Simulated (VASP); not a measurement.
# CoSi2 (I4/mmm) in VASP: further runs

The runs below take CoSi2 through single point, with PBEsol.

Everything below comes from runs of VASP 6.6.1. Logs are shortened: lines on timing, memory, paths and dates and some standing lists are left out, and cuts for length are marked.

### 1 The cell of the first run

Symmetry: I4/mmm, No. 139, tetragonal system. Conventional cell: a = 3.944 Å, b = 3.944 Å, c = 5.047 Å, α = 90.00°, β = 90.00°, γ = 90.00°. Within 3.1 Å of Co (site symmetry 4/mmm) lie 8 Si at 2.34 Å. Within 3.1 Å of Si (site symmetry -4m2) lie 4 Co at 2.34 Å and 6 Si at 2.52 to 2.79 Å.

### 2 Single point, PBEsol (strain +0.050 along x and y, -0.050 along z)

The input, INCAR:

```
SYSTEM = CoSi2
ALGO = Normal
EDIFF = 1E-6
ENCUT = 520
GGA = PS
ISIF = 2
ISMEAR = 0
LASPH = .TRUE.
LCHARG = .FALSE.
LREAL = .FALSE.
LWAVE = .FALSE.
NBANDS = 16
NELM = 60
PREC = Accurate
SIGMA = 0.15
```

The input, KPOINTS:

```
k-points
0
G
  16 16 16
  0 0 0
```

The input, POSCAR:

```
CoSi2
1.0
    0.0000000000      2.7890666584      2.5234412624
    2.7890666584      0.0000000000      2.5234412624
    2.7890666584      2.7890666584      0.0000000000
Co Si
1 2
Direct
    0.0000000000      0.0000000000      0.0000000000
    0.2500000000      0.2500000000      0.2500000000
    0.7500000000      0.7500000000      0.7500000000
```

Potentials or basis: VASP PAW PBE potentials, release 64 (Co, Si).

On the command line:

```
cat potpaw_PBE.64/Co/POTCAR potpaw_PBE.64/Si/POTCAR > POTCAR
mpirun -np 1 vasp_std > vasp.out
```

OUTCAR:

```text
SYSTEM = CoSi2
   EDIFF = 1E-6
   ENCUT = 520
   GGA = PS
   ISIF = 2
   ISMEAR = 0
   LASPH = .TRUE.
   LREAL = .FALSE.
   NELM = 60
   PREC = Accurate

 ion  position               nearest neighbor table
   1  0.000  0.000  0.000-   3 2.34   3 2.34   2 2.34   3 2.34   2 2.34   2 2.34   3 2.34   2 2.34

   2  0.250  0.250  0.250-   1 2.34   1 2.34   1 2.34   1 2.34   3 2.52   3 2.52   3 2.79   3 2.79
                             3 2.79   3 2.79
   3  0.750  0.750  0.750-   1 2.34   1 2.34   1 2.34   1 2.34   2 2.52   2 2.52   2 2.79   2 2.79
                             2 2.79   2 2.79

  LATTYP: Found a body centered tetragonal cell.
 ALAT       =     3.9443358947
 C/A-ratio  =     1.2795265565

  Lattice vectors:

 A1 = (   0.0000000000,  -2.7890666584,  -2.5234412624)
 A2 = (   0.0000000000,   2.7890666584,  -2.5234412624)
 A3 = (   2.7890666584,   0.0000000000,   2.5234412624)

Analysis of symmetry for initial positions (statically):
=====================================================================
 Subroutine PRICEL returns:
 Original cell was already a primitive cell.

 Routine SETGRP: Setting up the symmetry group for a
 body centered tetragonal supercell.

 Subroutine GETGRP returns: Found 16 space group operations
 (whereof 16 operations were pure point group operations)
 out of a pool of 16 trial point group operations.

The static configuration has the point symmetry D_4h.

Analysis of symmetry for dynamics (positions and initial velocities):
=====================================================================
 Subroutine PRICEL returns:
 Original cell was already a primitive cell.

 Routine SETGRP: Setting up the symmetry group for a
 body centered tetragonal supercell.

 Subroutine GETGRP returns: Found 16 space group operations
 (whereof 16 operations were pure point group operations)
 out of a pool of 16 trial point group operations.

The dynamic configuration has the point symmetry D_4h.

 Subroutine INISYM returns: Found 16 space group operations
 (whereof 16 operations are pure point group operations),
 and found     1 'primitive' translations

----------------------------------------------------------------------------------------

                                     Primitive cell

  volume of cell :      39.2592

  direct lattice vectors                    reciprocal lattice vectors
     0.000000000  2.789066658  2.523441262    -0.179271441  0.179271441  0.198142119
[... 89 lines left out ...]
   LREAL  =      F    real-space projection
   EDIFFG = 0.1E-04   stopping-criterion for IOM
   NSW    =      0    number of steps for IOM
   IBRION =     -1    ionic relax: 0-MD 1-quasi-New 2-CG
   NFREE  =      0    steps in history (QN), initial steepest desc. (CG)
   ISIF   =      2    stress and relaxation
   ISYM   =      2    0-nonsym 1-usesym 2-fastsym
   POTIM  = 0.5000    time-step for ionic-motion
   TEBEG  =    0.0;   TEEND  =   0.0 temperature during run
   PSTRESS=    0.0 pullay stress
   NELECT =      17.0000    total number of electrons
   NUPDOWN=      -1.0000    fix difference up-down
   EMIN   =  10.00;   EMAX   =-10.00  energy-range for DOS
   EFERMI =   0.00;   METHOD = LEGACY
   ISMEAR =     0;   SIGMA  =   0.15  broadening in eV -4-tet -1-fermi 0-gaus
   EFERMI_NEDOS =   21; number of points for ismear=-14 and -15
   IALGO  =     38    algorithm
   IMIX   =      4    mixing-type and parameters
     AMIX     =   0.40;   BMIX     =  1.00
     AMIX_MAG =   1.60;   BMIX_MAG =  1.00
  volume/ion in A,a.u.               =      13.09        88.31
  Fermi-wavevector in a.u.,A,eV,Ry     =   1.238542  2.340505 20.871157  1.533987
  Thomas-Fermi vector in A             =   2.373063
   LORBIT       =      0    0 simple, 1 ext, 2 COOP (PROOUT), +10 PAW based schemes
   GGA     = PS    functional components
   LHFCALC =     F    Hartree Fock is set to
   AEXX    =    0.0000 exact exchange contribution
   IVDW    =     0    specifies the selected vdW correction
   LEPSILON=     F    determine dielectric tensor
   LRPA    =     F    only Hartree local field effects (RPA)
 non-spin polarized calculation
 Gauss-broadening in eV      SIGMA  =   0.15
  energy-cutoff  :      520.00
  volume of cell :       39.26
 maximum number of plane-waves:      1078
   NGX = 13   NGY = 13   NGZ = 15

 number of electron      16.9999999 magnetization

 Free energy of the ion-electron system (eV)
  ---------------------------------------------------
  ext. energy  EPLUGINS =         0.00000000
  ---------------------------------------------------
  free energy    TOTEN  =       -20.85418133 eV

  energy without entropy =      -20.84180751  energy(sigma->0) =      -20.84799442

 E-fermi :   9.6802     XC(G=0): -11.7578

 val. band max:        9.6778548828   @ k =   0.1875   0.0000   0.1875
 cond. band min:       9.6831782976   @ k =   0.2500   0.1875   0.0625
 fundamental gap:      0.0053234148
 Fermi energy:         9.6801793151

 k-point     1 :       0.0000    0.0000    0.0000
  band No.  band energies     occupation
      1      -3.2893      2.00000
      2       5.4087      2.00000
      3       5.9203      2.00000
      4       5.9203      2.00000
      5       7.6506      2.00000
      6       8.0701      2.00000
[... 433 lines left out ...]
      3       5.6283      2.00000
      4       5.9936      2.00000
      5       7.5547      2.00000
      6       8.0423      2.00000
[... 8 lines left out ...]
     15      15.4211      0.00000
     16      17.9436      0.00000

 [... further k-points ...]

------------------------ aborting loop because EDIFF is reached ----------------------------------------

  FORCE on cell =-STRESS in cart. coord.  units (eV):
  Direction    XX          YY          ZZ          XY          YZ          ZX
  --------------------------------------------------------------------------------------
  -------------------------------------------------------------------------------------
  Total       -2.7584535     -2.7584535      0.1257493      0.0000000     -0.0000000      0.0000000
  in kB     -112.5732650   -112.5732650      5.1318636      0.0000000     -0.0000000      0.0000000
  external PRESSURE =     -73.3382222 kB  Pullay stress =       0.0000000 kB

 VOLUME and BASIS-vectors are now :
 -----------------------------------------------------------------------------
  energy-cutoff  :      520.00
  volume of cell :       39.26
      direct lattice vectors                 reciprocal lattice vectors
     0.000000000  2.789066658  2.523441262    -0.179271441  0.179271441  0.198142119
     2.789066658  0.000000000  2.523441262     0.179271441 -0.179271441  0.198142119
     2.789066658  2.789066658  0.000000000     0.179271441  0.179271441 -0.198142119

 POSITION                                       TOTAL-FORCE (eV/Angst)
 -----------------------------------------------------------------------------------
      0.00000      0.00000      0.00000        -0.000000      0.000000     -0.000000
      1.39453      1.39453      1.26172        -0.000000     -0.000000     -0.000000
      4.18360      4.18360      3.78516         0.000000      0.000000      0.000000
 -----------------------------------------------------------------------------------
    total drift:                               -0.000000     -0.000000      0.000000

  FREE ENERGIE OF THE ION-ELECTRON SYSTEM (eV)
  ---------------------------------------------------
  free  energy   TOTEN  =       -20.8541813264 eV

  energy  without entropy=      -20.8418075073  energy(sigma->0) =      -20.84799442
```

It took 4.8 min on 1 thread of Intel Xeon 8259CL, shared host; peak memory 0.33 GiB.

What came out:

```
Free energy            : -20.8542 eV
Pressure               : -7.3 GPa
Band gap on the k mesh : zero (an odd number of electrons rules out a gap without spin polarisation)
```

Stress tensor (GPa, compression positive):
```
-11.26   0.00   0.00
  0.00 -11.26   0.00
  0.00   0.00   0.51
```

Caveat: the cell differs from its parent crystal (strain +0.050 along x and y, -0.050 along z); the cell stands under tension; the PAW data sets were made with another functional, which shifts forces and pressure a little; the run has no spin polarisation.

### 3 Single point, PBEsol (strain +0.050 along x and y, -0.025 along z)

The input, INCAR:

```
SYSTEM = CoSi2
PREC = Accurate
ENCUT = 520
EDIFF = 1E-6
ISMEAR = 0
SIGMA = 0.15
LREAL = .FALSE.
LASPH = .TRUE.
NELM = 80
ALGO = Normal
ISIF = 2
LWAVE = .FALSE.
LCHARG = .FALSE.
GGA = PS
NBANDS = 16
```

The input, KPOINTS:

```
Automatic mesh
0
G
  16 16 16
  0 0 0
```

The input, POSCAR:

```
CoSi2
1.0
    0.0000000000      2.7890666584      2.5898476114
    2.7890666584      0.0000000000      2.5898476114
    2.7890666584      2.7890666584      0.0000000000
Co Si
1 2
Direct
    0.0000000000      0.0000000000      0.0000000000
    0.2500000000      0.2500000000      0.2500000000
    0.7500000000      0.7500000000      0.7500000000
```

Potentials or basis: VASP PAW PBE potentials, release 64 (Co, Si).

On the command line:

```
cat potpaw_PBE.64/Co/POTCAR potpaw_PBE.64/Si/POTCAR > POTCAR
mpirun -np 1 vasp_std > vasp.out
```

Run time: 4.7 min. Hardware: 1 thread of Intel Xeon 8259CL, shared host; peak memory 0.34 GiB.

Results (log left out):

```yaml
Free_energy: -20.8342 eV
Pressure: -11.5 GPa
Band_gap_on_the_k_mesh: zero (an odd number of electrons rules out a gap without spin polarisation)
```

Stress tensor (GPa, compression positive):
```
-14.00   0.00   0.00
  0.00 -14.00   0.00
  0.00   0.00  -6.58
```

Levels at points of the mesh, in eV from the Fermi level:
```
           k point  band 7  band 8  band 9  band 10  band 11  band 12
(0.00, 0.00, 0.00)    0.39    2.62    3.13     3.13     3.57     3.57
(0.50, 0.00, 0.00)   -1.47   -0.68   -0.27     2.67     3.06     3.19
(0.50, 0.50, 0.00)   -1.77   -1.62   -1.26     1.09     2.61     8.69
(0.50, 0.00, 0.50)   -1.88   -1.68   -1.16     1.55     3.00     8.15
```

Caveat: the cell differs from its parent crystal (strain +0.050 along x and y, -0.025 along z); the cell stands under tension; the PAW data sets were made with another functional, which shifts forces and pressure a little; the run has no spin polarisation. Spin polarisation is off, so any magnetic state and its effect on volume and gap are missing.

### 4 Single point, PBEsol (strain +0.050 along x and y, +0.000 along z)

The input, INCAR:

```
SYSTEM = CoSi2
PREC = Accurate ; ENCUT = 520
EDIFF = 1E-6 ; ISMEAR = 0
SIGMA = 0.15 ; LREAL = .False.
LASPH = .True. ; NELM = 80
ALGO = Normal ; ISIF = 2
LWAVE = .False. ; LCHARG = .False.
GGA = PS ; NBANDS = 16
```

The input, KPOINTS:

```
regular mesh
0
Gamma
  16 16 16
  0 0 0
```

The input, POSCAR:

```
CoSi2
1.0
    0.0000000000      2.7890666584      2.6562539604
    2.7890666584      0.0000000000      2.6562539604
    2.7890666584      2.7890666584      0.0000000000
Co Si
1 2
Direct
    0.0000000000      0.0000000000      0.0000000000
    0.2500000000      0.2500000000      0.2500000000
    0.7500000000      0.7500000000      0.7500000000
```

Potentials or basis: VASP PAW PBE potentials, release 64 (Co, Si).

On the command line:

```
cat potpaw_PBE.64/Co/POTCAR potpaw_PBE.64/Si/POTCAR > POTCAR
mpirun -np 1 vasp_std > vasp.out
```

OUTCAR:

```text
SYSTEM = CoSi2
   PREC = Accurate
   ENCUT = 520
   EDIFF = 1E-6
   ISMEAR = 0
   LREAL = .False.
   LASPH = .True.
   NELM = 80
   ISIF = 2
   GGA = PS

 ion  position               nearest neighbor table
   1  0.000  0.000  0.000-   3 2.38   3 2.38   3 2.38   2 2.38   3 2.38   2 2.38   2 2.38   2 2.38

   2  0.250  0.250  0.250-   1 2.38   1 2.38   1 2.38   1 2.38   3 2.66   3 2.66   3 2.79   3 2.79
                             3 2.79   3 2.79
   3  0.750  0.750  0.750-   1 2.38   1 2.38   1 2.38   1 2.38   2 2.66   2 2.66   2 2.79   2 2.79
                             2 2.79   2 2.79

[... 656 lines left out ...]
  --------------------------------------------------------------------------------------
  -------------------------------------------------------------------------------------
  Total       -4.2307557     -4.2307557     -3.1525222      0.0000000     -0.0000000      0.0000000
  in kB     -164.0254165   -164.0254165   -122.2225549      0.0000000     -0.0000000      0.0000000
  external PRESSURE =    -150.0911293 kB  Pullay stress =       0.0000000 kB

 VOLUME and BASIS-vectors are now :
 -----------------------------------------------------------------------------
  energy-cutoff  :      520.00
  volume of cell :       41.33
      direct lattice vectors                 reciprocal lattice vectors
     0.000000000  2.789066658  2.656253960    -0.179271441  0.179271441  0.188235013
     2.789066658  0.000000000  2.656253960     0.179271441 -0.179271441  0.188235013
     2.789066658  2.789066658  0.000000000     0.179271441  0.179271441 -0.188235013

 POSITION                                       TOTAL-FORCE (eV/Angst)
 -----------------------------------------------------------------------------------
      0.00000      0.00000      0.00000         0.000000     -0.000000      0.000000
      1.39453      1.39453      1.32813        -0.000000     -0.000000      0.000000
      4.18360      4.18360      3.98438         0.000000      0.000000     -0.000000
 -----------------------------------------------------------------------------------
    total drift:                                0.000000     -0.000000     -0.000000

  FREE ENERGIE OF THE ION-ELECTRON SYSTEM (eV)
  ---------------------------------------------------
  free  energy   TOTEN  =       -20.7732133143 eV

  energy  without entropy=      -20.7599920922  energy(sigma->0) =      -20.76660270
```

It took 6.3 min on 1 thread of Intel Xeon 8259CL, shared host; peak memory 0.35 GiB.

Results:

```yaml
Free_energy: -20.7732 eV
Pressure: -15.0 GPa
Band_gap_on_the_k_mesh: zero (an odd number of electrons rules out a gap without spin polarisation)
```

Caveat: the cell differs from its parent crystal (strain +0.050 along x and y, +0.000 along z); the cell stands under tension; the PAW data sets were made with another functional, which shifts forces and pressure a little; the run has no spin polarisation.

### 5 Summary

| cell | gap on the mesh (eV) | pressure (GPa) |
| --- | --- | --- |
| a = 3.761, b = 3.761, c = 3.944 Å, angles 58.4, 58.4, 63.2°, 3 atoms | none | -7.3 |
| a = 3.806, b = 3.806, c = 3.944 Å, angles 58.8, 58.8, 62.4°, 3 atoms | none | -11.5 |
| a = 3.852, b = 3.852, c = 3.944 Å, angles 59.2, 59.2, 61.6°, 3 atoms | none | -15.0 |

Alike in all rows: task single point; level PBEsol; potentials or basis VASP PAW PBE potentials, release 64 (Co, Si); no spin polarisation; k mesh 16 × 16 × 16; cutoff (eV) 520; smearing gaussian 0.15 eV.

Caveats: the cell stands under tension; the PAW data sets were made with another functional, which shifts forces and pressure a little; the run has no spin polarisation.

Absolute energies hang on the potentials; compare differences alone.
